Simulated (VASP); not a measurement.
# Na (I4/mmm) in VASP: relaxation of cell and atoms with PBEsol

Aim: the relaxation of cell and atoms of Na with PBEsol.

Everything below comes from runs of VASP 6.6.1. Logs are shortened: lines on timing, memory, paths and dates and some standing lists are left out, and cuts for length are marked.

## (1) The cell of the first run

The structure is tetragonal, space group I4/mmm (No. 139). Conventional cell: a = 4.261 Å, b = 4.261 Å, c = 4.013 Å, α = 90.00°, β = 90.00°, γ = 90.00°. Na (site symmetry 4/mmm) has 14 Na at 3.62 to 4.26 Å within 4.8 Å.

## (2) Relaxation of cell and atoms, PBEsol

The input, INCAR:

```
SYSTEM = Na
ALGO = Fast
EDIFF = 1E-6
EDIFFG = -0.01
ENCUT = 600
GGA = PS
IBRION = 2
ISIF = 3
ISMEAR = 0
LASPH = .True.
LCHARG = .False.
LREAL = .False.
LWAVE = .False.
NELM = 100
NSW = 80
PREC = Accurate
SIGMA = 0.1
```

The input, KPOINTS:

```
k-points
0
Gamma
  14 14 14
  0 0 0
```

The input, POSCAR:

```
Na
1.0
   -2.1307020148      2.1307020148      2.0067463459
    2.1307020148     -2.1307020148      2.0067463459
    2.1307020148      2.1307020148     -2.0067463459
Na
1
Direct
    0.0000000000      0.0000000000      0.0000000000
```

Potentials or basis: VASP PAW PBE potentials, release 64 (Na_pv).

The run is started by

```bash
cat potpaw_PBE.64/Na_pv/POTCAR > POTCAR
mpirun -np 1 vasp_std > vasp.out
```

OUTCAR:

```text
SYSTEM = Na
   EDIFF = 1E-6
   EDIFFG = -0.01
   ENCUT = 600
   GGA = PS
   IBRION = 2
   ISIF = 3
   ISMEAR = 0
   LASPH = .True.
   LREAL = .False.
   NELM = 100
   NSW = 80
   PREC = Accurate

 ion  position               nearest neighbor table
   1  0.000  0.000  0.000-

  LATTYP: Found a body centered tetragonal cell.
 ALAT       =     4.2614040296
 C/A-ratio  =     0.9418240242

  Lattice vectors:

 A1 = (  -2.1307020148,   2.1307020148,   2.0067463459)
 A2 = (   2.1307020148,  -2.1307020148,   2.0067463459)
 A3 = (   2.1307020148,   2.1307020148,  -2.0067463459)

Analysis of symmetry for initial positions (statically):
=====================================================================
 Subroutine PRICEL returns:
 Original cell was already a primitive cell.

 Routine SETGRP: Setting up the symmetry group for a
 body centered tetragonal supercell.

 Subroutine GETGRP returns: Found 16 space group operations
 (whereof 16 operations were pure point group operations)
 out of a pool of 16 trial point group operations.

The static configuration has the point symmetry D_4h.

Analysis of symmetry for dynamics (positions and initial velocities):
=====================================================================
 Subroutine PRICEL returns:
 Original cell was already a primitive cell.

 Routine SETGRP: Setting up the symmetry group for a
 body centered tetragonal supercell.

 Subroutine GETGRP returns: Found 16 space group operations
 (whereof 16 operations were pure point group operations)
 out of a pool of 16 trial point group operations.

The dynamic configuration has the point symmetry D_4h.

 Subroutine INISYM returns: Found 16 space group operations
 (whereof 16 operations are pure point group operations),
 and found     1 'primitive' translations

----------------------------------------------------------------------------------------

                                     Primitive cell

  volume of cell :      36.4416

  direct lattice vectors                    reciprocal lattice vectors
    -2.130702015  2.130702015  2.006746346     0.000000000  0.234664442  0.249159542
     2.130702015 -2.130702015  2.006746346     0.234664442  0.000000000  0.249159542
     2.130702015  2.130702015 -2.006746346     0.234664442  0.234664442  0.000000000

  length of vectors
     3.620333279  3.620333279  3.620333279     0.342268722  0.342268722  0.331865637

  position of ions in fractional coordinates (direct lattice)
     0.000000000  0.000000000  0.000000000

  ion indices of the primitive-cell ions
   primitive index   ion index
                 1           1

----------------------------------------------------------------------------------------

 KPOINTS: k-points

Automatic generation of k-mesh.
 Grid dimensions read from file:
 generate k-points for:   14   14   14

 Generating k-lattice:

  Cartesian coordinates                     Fractional coordinates (reciprocal lattice)
     0.000000000  0.016761746  0.017797110     0.071428571  0.000000000  0.000000000
     0.016761746  0.000000000  0.017797110     0.000000000  0.071428571  0.000000000
     0.016761746  0.016761746  0.000000000     0.000000000  0.000000000  0.071428571

  Length of vectors
     0.024447766  0.024447766  0.023704688

  Shift w.r.t. Gamma in fractional coordinates (k-lattice)
     0.000000000  0.000000000  0.000000000

 Subroutine IBZKPT returns following result:
 ===========================================

 Found    244 irreducible k-points:

 Following reciprocal coordinates:
            Coordinates               Weight
  0.000000  0.000000  0.000000      1.000000
  0.071429  0.000000  0.000000      8.000000
  0.142857 -0.000000  0.000000      8.000000
  0.214286 -0.000000  0.000000      8.000000
  0.285714  0.000000 -0.000000      8.000000
  0.357143  0.000000  0.000000      8.000000
[... 16 lines left out ...]
  0.214286  0.142857  0.000000     16.000000
  0.285714  0.142857  0.000000     16.000000
 [... further k-points ...]
   k-points           NKPTS =    244   k-points in BZ     NKDIM =    244   number of bands    NBANDS=      7
   number of dos      NEDOS =    301   number of ions     NIONS =      1
   total plane-waves  NPLWV =  27000
   dimension x,y,z NGX =    30 NGY =   30 NGZ =   30
   dimension x,y,z NGXF=    60 NGYF=   60 NGZF=   60
   ions per type =               1
   NGX,Y,Z   is equivalent  to a cutoff of  13.78, 13.78, 13.78 a.u.
   NGXF,Y,Z  is equivalent  to a cutoff of  27.55, 27.55, 27.55 a.u.
 SYSTEM =  Na
   PREC   = accura    normal or accurate (medium, high low for compatibility)
   ISTART =      0    job   : 0-new  1-cont  2-samecut
   ICHARG =      2    charge: 1-file 2-atom 10-const
   ISPIN  =      1    spin polarized calculation?
   LNONCOLLINEAR =      F non collinear calculations
   LSORBIT =      F    spin-orbit coupling
   LASPH  =      T    aspherical Exc in radial PAW
   ENCUT  =  600.0 eV  44.10 Ry    6.64 a.u.   7.23  7.23  7.23*2*pi/ulx,y,z
   NELM   =    100;   NELMIN=  2; NELMDL= -5     # of ELM steps
   EDIFF  = 0.1E-05   stopping-criterion for ELM
   LREAL  =      F    real-space projection
   EDIFFG = -.1E-01   stopping-criterion for IOM
   NSW    =     80    number of steps for IOM
   IBRION =      2    ionic relax: 0-MD 1-quasi-New 2-CG
   NFREE  =      1    steps in history (QN), initial steepest desc. (CG)
   ISIF   =      3    stress and relaxation
   ISYM   =      2    0-nonsym 1-usesym 2-fastsym
   POTIM  = 0.5000    time-step for ionic-motion
   TEBEG  =    0.0;   TEEND  =   0.0 temperature during run
   PSTRESS=    0.0 pullay stress
   NELECT =       7.0000    total number of electrons
   NUPDOWN=      -1.0000    fix difference up-down
   EMIN   =  10.00;   EMAX   =-10.00  energy-range for DOS
   EFERMI =   0.00;   METHOD = LEGACY
   ISMEAR =     0;   SIGMA  =   0.10  broadening in eV -4-tet -1-fermi 0-gaus
   EFERMI_NEDOS =   21; number of points for ismear=-14 and -15
   IALGO  =     68    algorithm
   IMIX   =      4    mixing-type and parameters
     AMIX     =   0.40;   BMIX     =  1.00
     AMIX_MAG =   1.60;   BMIX_MAG =  1.00
  volume/ion in A,a.u.               =      36.44       245.92
  Fermi-wavevector in a.u.,A,eV,Ry     =   0.944586  1.785009 12.139701  0.892243
  Thomas-Fermi vector in A             =   2.072405
   LORBIT       =      0    0 simple, 1 ext, 2 COOP (PROOUT), +10 PAW based schemes
   GGA     = PS    functional components
   LHFCALC =     F    Hartree Fock is set to
   AEXX    =    0.0000 exact exchange contribution
   IVDW    =     0    specifies the selected vdW correction
   LEPSILON=     F    determine dielectric tensor
   LRPA    =     F    only Hartree local field effects (RPA)
 conjugate gradient relaxation of ions
 non-spin polarized calculation
 RMM-DIIS sequential band-by-band and
 Gauss-broadening in eV      SIGMA  =   0.10
  energy-cutoff  :      600.00
  volume of cell :       36.44
 maximum number of plane-waves:      1230
 NGX is ok and might be reduce to    30
   NGX = 15   NGY = 15   NGZ = 15

--------------------------------------- Ionic step        1  -------------------------------------------

 number of electron       7.0000003 magnetization

 Free energy of the ion-electron system (eV)
  ---------------------------------------------------
  ext. energy  EPLUGINS =         0.00000000
  ---------------------------------------------------
  free energy    TOTEN  =        -1.40050976 eV

  energy without entropy =       -1.39865869  energy(sigma->0) =       -1.39958422

------------------------ aborting loop because EDIFF is reached ----------------------------------------

  FORCE on cell =-STRESS in cart. coord.  units (eV):
  Direction    XX          YY          ZZ          XY          YZ          ZX
  --------------------------------------------------------------------------------------
  -------------------------------------------------------------------------------------
  Total        0.0081380      0.0081380      0.0248238      0.0000000      0.0000000      0.0000000
  in kB        0.3577939      0.3577939      1.0913905      0.0000000      0.0000000      0.0000000
  external PRESSURE =       0.6023261 kB  Pullay stress =       0.0000000 kB
[... 55 lines left out ...]
  energy  without entropy=       -1.3986291539  energy(sigma->0) =       -1.39956190

--------------------------------------- Ionic step        3  -------------------------------------------

 number of electron       7.0000003 magnetization

 Free energy of the ion-electron system (eV)
  ---------------------------------------------------
  ext. energy  EPLUGINS =         0.00000000
  ---------------------------------------------------
  free energy    TOTEN  =        -1.40050637 eV

  energy without entropy =       -1.39865166  energy(sigma->0) =       -1.39957901

 E-fermi :   0.3417     XC(G=0):  -6.5450

 val. band max:        0.3038612595   @ k =  -0.0714   0.4286   0.0714
 cond. band min:       0.3578198280   @ k =   0.5000   0.3571   0.0000
 fundamental gap:      0.0539585686
 Fermi energy:         0.3416738720

 k-point     1 :       0.0000    0.0000    0.0000
  band No.  band energies     occupation
      1     -24.4204      2.00000
      2     -24.4198      2.00000
      3     -24.4198      2.00000
      4      -2.9600      2.00000
      5      11.5945      0.00000
      6      12.5360      0.00000
      7      12.5360      0.00000
[... 221 lines left out ...]
 k-point    24 :       0.2857    0.1429    0.0000
  band No.  band energies     occupation
      1     -24.4512      2.00000
      2     -24.4317      2.00000
      3     -24.4234      2.00000
      4      -0.3782      2.00000
      5       4.3164      0.00000
      6       6.5925      0.00000
      7       8.9379      0.00000

 [... further k-points ...]

------------------------ aborting loop because EDIFF is reached ----------------------------------------

  FORCE on cell =-STRESS in cart. coord.  units (eV):
  Direction    XX          YY          ZZ          XY          YZ          ZX
  --------------------------------------------------------------------------------------
  -------------------------------------------------------------------------------------
  Total       -0.0084713     -0.0084713      0.0086373      0.0000000     -0.0000000      0.0000000
  in kB       -0.3722565     -0.3722565      0.3795511      0.0000000     -0.0000000      0.0000000
  external PRESSURE =      -0.1216540 kB  Pullay stress =       0.0000000 kB
[... 16 lines left out ...]
  FREE ENERGIE OF THE ION-ELECTRON SYSTEM (eV)
  ---------------------------------------------------
  free  energy   TOTEN  =        -1.4005063705 eV

  energy  without entropy=       -1.3986516584  energy(sigma->0) =       -1.39957901

 reached required accuracy - stopping structural energy minimisation
```

Wall time 52 s (1 thread of Intel Xeon 6975P-C (Granite Rapids), shared host); peak memory 0.21 GiB.

Results:

| Item | Value |
| --- | --- |
| Free energy | -1.4005 eV |
| Relaxed volume | 36.46 Å³/atom |
| Relaxed cell | a = 3.621 Å, b = 3.621 Å, c = 3.621 Å, α = 107.90°, β = 107.90°, γ = 112.66° |
| Space group after relaxing (to 0.1 Å) | I4/mmm (No. 139) |
| Ionic steps | 3 |
| Pressure after relaxing | 0.0 GPa |
| Band gap on the k mesh | zero (an odd number of electrons rules out a gap without spin polarisation) |

Stress tensor (GPa, compression positive):
```
-0.04  0.00  0.00
 0.00 -0.04  0.00
 0.00  0.00  0.04
```

Final structure:
```xyz
1
Lattice="-2.1309 2.1309 2.0074 2.1309 -2.1309 2.0074 2.1309 2.1309 -2.0074" Properties=species:S:1:pos:R:3 pbc="T T T"
Na    0.0000    0.0000    0.0000
```

Caveat: the PAW data sets were made with another functional, which shifts forces and pressure a little.

The gap in the log of VASP goes by the Fermi energy; the results here count the filled bands.